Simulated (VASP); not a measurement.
Here is a VASP 6.6.1 calculation.

The input INCAR:

```
  PREC = Accurate
  ENCUT = 450
  EDIFF = 1E-6
  ISMEAR = 0
  SIGMA = 0.1
  LREAL = F
  LASPH = T
  NELM = 300
  ALGO = All
  ISIF = 2
  LWAVE = F
  LCHARG = F
  GGA = PE
  NBANDS = 56
  GGA_COMPAT = F
  ISEARCH = 1
  KPAR = 4
```

Contents of KPOINTS:

```
regular mesh
0
Gamma
  5 5 5
```

Contents of POSCAR:

```
Ti4Al12H
1.0
   -3.9797267091      3.9797267091      3.9797267091
    3.9797267091     -3.9797267091      3.9797267091
    3.9797267091      3.9797267091     -3.9797267091
Ti Al H
4 12 1
Direct
    0.4923381299      0.4923381299      0.0000000000
    0.0076618701      0.0076618701      0.0000000000
    0.0000000000      0.5000000000      0.5000000000
    0.5000000000      0.0000000000      0.5000000000
    0.2500000000      0.2500000000      0.5000000000
    0.7500000000      0.7500000000      0.5000000000
    0.7500000000      0.2500000000      0.0000000000
    0.2500000000      0.7500000000      0.0000000000
    0.2500000000      0.5100299773      0.2600299773
    0.7500000000     -0.0031289746      0.2468710254
    0.7500000000      0.5031289746      0.7531289746
    0.2500000000     -0.0100299773      0.7399700227
    0.5100299773      0.2500000000      0.2600299773
   -0.0031289746      0.7500000000      0.2468710254
   -0.0100299773      0.2500000000      0.7399700227
    0.5031289746      0.7500000000      0.7531289746
    0.2500000000      0.2500000000      0.0000000000
```

Potentials or basis: VASP PAW PBE potentials, release 64 (Ti_sv, Al, H).

Launch:

```console
$ cat potpaw_PBE.64/Ti_sv/POTCAR potpaw_PBE.64/Al/POTCAR potpaw_PBE.64/H/POTCAR > POTCAR
$ mpirun -np 4 vasp_std > vasp.out
```

Question: Estimate the pressure.

Answer: 1.1 GPa.

Question: Estimate the band gap on the k mesh.

Answer: Zero (an odd number of electrons rules out a gap without spin polarisation).

Question: What does it give for the largest force?

Answer: 0.010 eV/Å.

Stress tensor (GPa, compression positive):
```
1.34 0.00 0.00
0.00 1.34 0.00
0.00 0.00 0.55
```

Caveat: the cell differs from its parent crystal (with an interstitial atom, then relaxed in part).

The PBE single point behind this (17 atoms in its input) took 2 min of wall time on 4 MPI ranks of Intel Xeon 6975P-C (Granite Rapids). The host was shared with other jobs.
